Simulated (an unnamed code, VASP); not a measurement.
**One calculation of CrTeSe, two programs**

```
Cr Se Te
1.0
     3.35154    0.00000    0.00000
    -1.67577    2.90252    0.00000
     0.00000    0.00000   30.75283
Cr Se Te
1 1 1
Direct
  0.33333 0.66667 0.29549
  0.66667 0.33333 0.34386
  0.66667 0.33333 0.23861
```

Alike in both runs: task single point; functional PBE; k mesh 12 × 12 × 1; occupations fermi-dirac, width 0.02 eV; no spin polarisation.

```csv
,VASP,unnamed code
version,VASP 6.6.1,unnamed code
potentials or method,"VASP PAW PBE potentials, release 64 (Cr_pv, Se, Te)","plane waves, PAW"
plane-wave cutoff (eV),520,420
valence electrons in the cell,24,46
```

|  | VASP | unnamed code | unnamed code less VASP |
| --- | --- | --- | --- |
| rms of the force components (eV/Å) | 0.131 | 0.129 | -0.0023 |

Atom by atom the forces differ by 0.006 eV/Å (rms over components). With one functional, cell and mesh, what is left measures potentials, basis and numerics. VASP's potentials hold 24 valence electrons a cell and the unnamed code's 46, so a difference there can come from the potentials and not from the codes.

Neither program's run includes spin-orbit coupling.

Run times:

|  | VASP | unnamed code |
| --- | --- | --- |
| wall time | not given | 9.3 s |
| run on | 1 core | 4 threads |
| processor | Intel Xeon 6975P-C (Granite Rapids) | Arm Neoverse N1 |
| launch command | `mpirun -np 1 vasp_std > vasp.out` | `dft run input.yaml --threads 4 --pin off --max-ram 5529MiB --backend cpu --events-out ev --progress --plain --runs-dir out` |

Each time is that of a single run on a host shared with other jobs, which can slow it. A time includes anything else that the run computed. The unnamed code was a development build. These times show the scale of the cost.
